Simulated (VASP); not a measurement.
# Si3Ge2Pt (P6/mmm) in VASP: notebook

Si3Ge2Pt is run at these levels: PBE; tasks: single point, relaxation of cell and atoms.

Program: VASP 6.6.1. These are calculated values, not measurements. Logs are shortened: lines on timing, memory, paths and dates and some standing lists are left out, and cuts for length are marked.

**1. The cell of the first run**

Symmetry: P6/mmm, No. 191, hexagonal system. The conventional cell has a = 4.858 Å, b = 4.858 Å, c = 5.188 Å, α = 90.00°, β = 90.00°, γ = 120.00°. Si (site symmetry mmm) has 4 Si at 2.43 Å and 4 Ge at 2.95 Å within 3.2 Å. Ge (site symmetry -6m2) has 3 Ge at 2.80 Å and 3 Pt at 2.80 Å and 6 Si at 2.95 Å within 3.7 Å. Pt (site symmetry 6/mmm) has 6 Ge at 2.80 Å and 12 Si at 3.55 Å within 3.7 Å.

The cell was generated, and may not be a known phase.

**2. Single point, PBE**

The input, INCAR:

```
PREC = Accurate
ENCUT = 500
EDIFF = 1E-6
ISMEAR = 0
SIGMA = 0.1
LREAL = False
LASPH = True
NELM = 120
ALGO = Normal
ISIF = 2
LWAVE = False
LCHARG = True
GGA = PE
LELF = True
LVHAR = True
NBANDS = 34
GGA_COMPAT = False
```

The input, KPOINTS:

```
regular mesh
0
Gamma
  6 6 4
```

The input, POSCAR:

```
Si3Ge2Pt
1.0
    4.8577389621      0.0000000026      0.0000000000
   -2.4288694833      4.2069253448      0.0000000000
    0.0000000000      0.0000000000      5.1883572555
Si Ge Pt
3 2 1
Direct
    0.5000000000      0.0000000000      0.5000000000
    0.0000000000      0.5000000000      0.5000000000
    0.5000000000      0.5000000000      0.5000000000
    0.3333333333      0.6666666667      0.0000000000
    0.6666666667      0.3333333333      0.0000000000
    0.0000000000      0.0000000000      0.0000000000
```

Potentials or basis: VASP PAW PBE potentials, release 64 (Si, Ge_d, Pt).

Launch:

```sh
cat potpaw_PBE.64/Si/POTCAR potpaw_PBE.64/Ge_d/POTCAR potpaw_PBE.64/Pt/POTCAR > POTCAR
mpirun -np 1 vasp_std > vasp.out
```

OUTCAR:

```text
PREC = Accurate
   ENCUT = 500
   EDIFF = 1E-6
   ISMEAR = 0
   LREAL = False
   LASPH = True
   NELM = 120
   ISIF = 2
   GGA = PE

 ion  position               nearest neighbor table
   1  0.500  0.000  0.500-   3 2.43   3 2.43   2 2.43   2 2.43   4 2.95   5 2.95   4 2.95   5 2.95

   2  0.000  0.500  0.500-   1 2.43   1 2.43   3 2.43   3 2.43   4 2.95   5 2.95   4 2.95   5 2.95

   3  0.500  0.500  0.500-   1 2.43   1 2.43   2 2.43   2 2.43   4 2.95   5 2.95   4 2.95   5 2.95

   4  0.333  0.667  0.000-   5 2.80   6 2.80   5 2.80   6 2.80   6 2.80   5 2.80   1 2.95   1 2.95
                             2 2.95   2 2.95   3 2.95   3 2.95
   5  0.667  0.333  0.000-   4 2.80   6 2.80   4 2.80   6 2.80   6 2.80   4 2.80   1 2.95   1 2.95
                             2 2.95   2 2.95   3 2.95   3 2.95
   6  0.000  0.000  0.000-   4 2.80   5 2.80   4 2.80   5 2.80   5 2.80   4 2.80

  LATTYP: Found a hexagonal cell.
 ALAT       =     4.8577389621
 C/A-ratio  =     1.0680601193

  Lattice vectors:

 A1 = (   4.8577389621,   0.0000000026,   0.0000000000)
 A2 = (  -2.4288694833,   4.2069253448,   0.0000000000)
 A3 = (   0.0000000000,   0.0000000000,   5.1883572555)

Analysis of symmetry for initial positions (statically):
=====================================================================
 Subroutine PRICEL returns:
 Original cell was already a primitive cell.

 Routine SETGRP: Setting up the symmetry group for a
 hexagonal supercell.

 Subroutine GETGRP returns: Found 24 space group operations
 (whereof 24 operations were pure point group operations)
 out of a pool of 24 trial point group operations.

The static configuration has the point symmetry D_6h.

Analysis of symmetry for dynamics (positions and initial velocities):
=====================================================================
 Subroutine PRICEL returns:
 Original cell was already a primitive cell.

 Routine SETGRP: Setting up the symmetry group for a
 hexagonal supercell.

 Subroutine GETGRP returns: Found 24 space group operations
 (whereof 24 operations were pure point group operations)
 out of a pool of 24 trial point group operations.

The dynamic configuration has the point symmetry D_6h.

 Subroutine INISYM returns: Found 24 space group operations
 (whereof 24 operations are pure point group operations),
 and found     1 'primitive' translations

[... 101 lines left out ...]
   NSW    =      0    number of steps for IOM
   IBRION =     -1    ionic relax: 0-MD 1-quasi-New 2-CG
   NFREE  =      0    steps in history (QN), initial steepest desc. (CG)
   ISIF   =      2    stress and relaxation
   ISYM   =      2    0-nonsym 1-usesym 2-fastsym
   POTIM  = 0.5000    time-step for ionic-motion
   TEBEG  =    0.0;   TEEND  =   0.0 temperature during run
   PSTRESS=    0.0 pullay stress
   NELECT =      50.0000    total number of electrons
   NUPDOWN=      -1.0000    fix difference up-down
   EMIN   =  10.00;   EMAX   =-10.00  energy-range for DOS
   EFERMI =   0.00;   METHOD = LEGACY
   ISMEAR =     0;   SIGMA  =   0.10  broadening in eV -4-tet -1-fermi 0-gaus
   EFERMI_NEDOS =   21; number of points for ismear=-14 and -15
   IALGO  =     38    algorithm
   IMIX   =      4    mixing-type and parameters
     AMIX     =   0.40;   BMIX     =  1.00
     AMIX_MAG =   1.60;   BMIX_MAG =  1.00
  volume/ion in A,a.u.               =      17.67       119.25
  Fermi-wavevector in a.u.,A,eV,Ry     =   1.274252  2.407987 22.092016  1.623717
  Thomas-Fermi vector in A             =   2.407030
   LORBIT       =      0    0 simple, 1 ext, 2 COOP (PROOUT), +10 PAW based schemes
   GGA     = PE    functional components
   LHFCALC =     F    Hartree Fock is set to
   AEXX    =    0.0000 exact exchange contribution
   IVDW    =     0    specifies the selected vdW correction
   LEPSILON=     F    determine dielectric tensor
   LRPA    =     F    only Hartree local field effects (RPA)
 non-spin polarized calculation
 Gauss-broadening in eV      SIGMA  =   0.10
  energy-cutoff  :      500.00
  volume of cell :      106.03
 maximum number of plane-waves:      2718
 NGX is ok and might be reduce to    36

 number of electron      50.0000000 magnetization

 Free energy of the ion-electron system (eV)
  ---------------------------------------------------
  ext. energy  EPLUGINS =         0.00000000
  ---------------------------------------------------
  free energy    TOTEN  =       -28.32064528 eV

  energy without entropy =      -28.30152728  energy(sigma->0) =      -28.31108628

 E-fermi :   7.5955     XC(G=0): -11.0307

 val. band max:        7.5862758405   @ k =   0.3333   0.0000   0.5000
 cond. band min:       7.5990957313   @ k =   0.3333   0.0000   0.0000
 fundamental gap:      0.0128198908
 Fermi energy:         7.5954948201

 k-point     1 :       0.0000    0.0000    0.0000
  band No.  band energies     occupation
      1     -17.2114      2.00000
      2     -17.1856      2.00000
      3     -17.1856      2.00000
      4     -17.1829      2.00000
      5     -17.1829      2.00000
      6     -17.1439      2.00000
[... 766 lines left out ...]
     33      12.4318      0.00000
     34      13.6964      0.00000

------------------------ aborting loop because EDIFF is reached ----------------------------------------

  FORCE on cell =-STRESS in cart. coord.  units (eV):
  Direction    XX          YY          ZZ          XY          YZ          ZX
  --------------------------------------------------------------------------------------
  -------------------------------------------------------------------------------------
  Total       -0.0749550     -0.0749550      0.1986543     -0.0000000     -0.0000000      0.0000000
  in kB       -1.1326151     -1.1326151      3.0017852     -0.0000000     -0.0000000      0.0000000
  external PRESSURE =       0.2455183 kB  Pullay stress =       0.0000000 kB

 VOLUME and BASIS-vectors are now :
 -----------------------------------------------------------------------------
  energy-cutoff  :      500.00
  volume of cell :      106.03
      direct lattice vectors                 reciprocal lattice vectors
     4.857738962  0.000000003  0.000000000     0.205857089  0.118851646  0.000000000
    -2.428869483  4.206925345  0.000000000    -0.000000000  0.237703291  0.000000000
     0.000000000  0.000000000  5.188357255     0.000000000  0.000000000  0.192739233

 POSITION                                       TOTAL-FORCE (eV/Angst)
 -----------------------------------------------------------------------------------
      2.42887      0.00000      2.59418         0.000000      0.000000     -0.000000
     -1.21443      2.10346      2.59418         0.000000      0.000000     -0.000000
      1.21443      2.10346      2.59418         0.000000      0.000000     -0.000000
     -0.00000      2.80462      0.00000        -0.000000      0.000000      0.000000
      2.42887      1.40231      0.00000         0.000000     -0.000000     -0.000000
      0.00000      0.00000      0.00000         0.000000      0.000000     -0.000000
 -----------------------------------------------------------------------------------
    total drift:                               -0.000000      0.000000      0.000000

  FREE ENERGIE OF THE ION-ELECTRON SYSTEM (eV)
  ---------------------------------------------------
  free  energy   TOTEN  =       -28.3206452763 eV

  energy  without entropy=      -28.3015272815  energy(sigma->0) =      -28.31108628
```

stdout:

```text
POSCAR found type information on POSCAR SiGePt
 POSCAR found :  3 types and       6 ions
 scaLAPACK will be used
 LDA part: xc-table for (Slater+PW92), standard interpolation
 POSCAR, INCAR and KPOINTS ok, starting setup
 FFT: planning ... GRIDC
 FFT: planning ... GRID_SOFT
 FFT: planning ... GRID
 WAVECAR not read
 entering main loop
```

Run time: 45 s. Hardware: 1 thread of Intel Xeon 8481C, shared host; peak memory 0.25 GiB.

What came out:

* Free energy: -28.3206 eV
* Pressure: 0.0 GPa
* Band gap on the k mesh: zero (bands 25 and 26 overlap by 1.87 eV)

Stress tensor (GPa, compression positive):
```
-0.11  0.00  0.00
 0.00 -0.11  0.00
 0.00  0.00  0.30
```

Caveat: spin-orbit coupling is left out, which moves the levels of the heavy elements.

**3. Relaxation of cell and atoms, PBE**

This run uses another cell than the first one, of 16.67 Å³/atom.

The input, INCAR:

```
SYSTEM = Si3Ge2Pt
  PREC = Accurate
  ENCUT = 500
  EDIFF = 1E-7
  ISMEAR = 0
  SIGMA = 0.1
  LREAL = .FALSE.
  LASPH = .TRUE.
  NELM = 120
  ALGO = Normal
  ISIF = 3
  LWAVE = .FALSE.
  LCHARG = .FALSE.
  GGA = PE
  IBRION = 2
  NSW = 90
  EDIFFG = -0.04
  GGA_COMPAT = .FALSE.
  NELMIN = 4
```

The input, KPOINTS:

```
Automatic mesh
0
G
  6 6 4
  0 0 0
```

The input, POSCAR:

```
Si3Ge2Pt
1.0
    5.2920319300      0.0000000000      0.0000000000
   -2.6460159700      4.5830340900      0.0000000000
    0.0000000000      0.0000000000      4.1230502600
Si Ge Pt
3 2 1
Direct
    0.5000000000      0.0000000000      0.5000000000
    0.0000000000      0.5000000000      0.5000000000
    0.5000000000      0.5000000000      0.5000000000
    0.3333333300      0.6666666700      0.0000000000
    0.6666666700      0.3333333300      0.0000000000
    0.0000000000      0.0000000000      0.0000000000
```

Potentials or basis: VASP PAW PBE potentials, release 64 (Si, Ge_d, Pt).

Launch:

```sh
cat potpaw_PBE.64/Si/POTCAR potpaw_PBE.64/Ge_d/POTCAR potpaw_PBE.64/Pt/POTCAR > POTCAR
mpirun -np 1 vasp_std > vasp.out
```

It took 6 min on 1 thread of Intel Xeon 8481C, shared host; peak memory 0.26 GiB.

The run converged. Its results:

| Property | Result |
| --- | --- |
| Free energy | -28.3674 eV |
| Relaxed volume | 18.40 Å³/atom |
| Relaxed cell | a = 4.739 Å, b = 4.739 Å, c = 5.674 Å, α = 90.00°, β = 90.00°, γ = 120.00° |
| Space group after relaxing (to 0.1 Å) | P6/mmm (No. 191) |
| Energy gained by relaxing | 273.9 meV/atom |
| Ionic steps | 11 |
| Pressure after relaxing | 0.1 GPa |
| Band gap on the k mesh | zero (bands 25 and 26 overlap by 1.84 eV) |

Stress tensor (GPa, compression positive):
```
0.06 0.00 0.00
0.00 0.06 0.00
0.00 0.00 0.32
```

The path:
```tsv
step	energy change (eV)	largest force (eV/Å)	pressure (GPa)	volume (Å³)
1	0.0000	0.0000	6.39	100.00
2	-0.2950	0.0000	-1.49	109.89
3	-0.3021	0.0000	-2.93	112.06
4	-0.5156	0.0000	-5.32	114.78
5	-0.9170	0.0000	-9.24	121.90
6	-1.1671	0.0000	-8.06	119.39
7	-1.4350	0.0000	-5.39	115.39
8	-1.4614	0.0000	6.10	106.74
9	-1.5956	0.0000	-2.44	112.56
10	-1.6391	0.0000	1.09	109.69
11	-1.6435	0.0000	0.14	110.38
```

Final structure:
```
Si Ge Pt
1.0
     4.73939    0.00000    0.00000
    -2.36969    4.10443    0.00000
     0.00000    0.00000    5.67441
Si Ge Pt
3 2 1
Direct
  0.50000 0.00000 0.50000
  0.00000 0.50000 0.50000
  0.50000 0.50000 0.50000
  0.33333 0.66667 0.00000
  0.66667 0.33333 0.00000
  0.00000 0.00000 0.00000
```

Levels at points of the mesh, in eV from the Fermi level:
```csv
k point,band 23,band 24,band 25,band 26,band 27,band 28
"(0.00, 0.00, 0.00)",-2.20,-1.74,0.79,1.44,1.93,1.93
"(0.50, 0.00, 0.00)",-1.11,-1.10,-0.08,1.79,1.99,2.08
"(0.00, 0.00, 0.50)",-1.23,-1.23,-0.35,0.55,0.55,0.93
"(0.50, 0.00, 0.50)",-0.81,-0.71,1.18,1.21,1.21,1.95
```

Caveat: the k points lie up to 0.28 Å⁻¹ apart in the final cell, too coarse for converged energies and pressures of a metal; a cell axis changed by over 15 % at a fixed basis, so the end point is rough; spin-orbit coupling is left out, which moves the levels of the heavy elements.
